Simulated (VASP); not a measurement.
A run of VASP 6.6.1:

INCAR

```
SYSTEM = OsPtC6N6
PREC     = Accurate       ! precision mode
ENCUT    = 520            ! plane-wave cutoff, eV
EDIFF    = 1E-6           ! SCF threshold, eV
ISMEAR   = 0              ! smearing method
SIGMA    = 0.1            ! smearing width, eV
LREAL    = .False.        ! projectors in reciprocal space
LASPH    = .True.         ! aspherical terms in the spheres
NELM     = 150            ! most SCF steps
ALGO     = Normal         ! electronic algorithm
ISIF     = 2              ! what is computed and relaxed
LWAVE    = .False.        ! write WAVECAR
LCHARG   = .False.        ! write CHGCAR
ISPIN    = 2              ! spin polarisation
MAGMOM   = 1 0 0 0 0 0 0 0 0 0 0 0 0 0 ! initial moments
LORBIT   = 11             ! projections on sites
LMAXMIX  = 4              ! l up to which the mixer works
GGA      = PE             ! functional
NBANDS   = 53             ! bands
```

The input KPOINTS:

```
Automatic mesh
0
Gamma
  4 4 4
  0 0 0
```

Contents of POSCAR:

```
OsPtC6N6
1.0
    0.0000000000      5.1718267347      5.1718267347
    5.1718267347      0.0000000000      5.1718267347
    5.1718267347      5.1718267347      0.0000000000
Os Pt C N
1 1 6 6
Direct
    0.5000000000      0.5000000000      0.5000000000
    0.0000000000      0.0000000000      0.0000000000
    0.8053782288      0.1946217712      0.1946217712
    0.1946217712      0.8053782288      0.1946217712
    0.1946217712      0.1946217712      0.8053782288
    0.1946217712      0.8053782288      0.8053782288
    0.8053782288      0.1946217712      0.8053782288
    0.8053782288      0.8053782288      0.1946217712
    0.6929990452      0.3070009548      0.3070009548
    0.3070009548      0.6929990452      0.3070009548
    0.3070009548      0.3070009548      0.6929990452
    0.3070009548      0.6929990452      0.6929990452
    0.6929990452      0.3070009548      0.6929990452
    0.6929990452      0.6929990452      0.3070009548
```

Potentials or basis: VASP PAW PBE potentials, release 64 (Os, Pt, C, N).

Run with:

```console
$ cat potpaw_PBE.64/Os/POTCAR potpaw_PBE.64/Pt/POTCAR potpaw_PBE.64/C/POTCAR potpaw_PBE.64/N/POTCAR > POTCAR
$ mpirun -np 1 vasp_std > vasp.out
```

Hardware: 1 thread of Intel(R) Xeon(R) Platinum 8375C CPU @ 2.90GHz (Ice Lake) (shared host).

How long does it take, and how much memory?

Wall time 6.2 min on 1 thread of Intel(R) Xeon(R) Platinum 8375C CPU @ 2.90GHz (Ice Lake), with other jobs on the host, peak memory 0.61 GiB. Counts: scf iterations 18, k points 8.
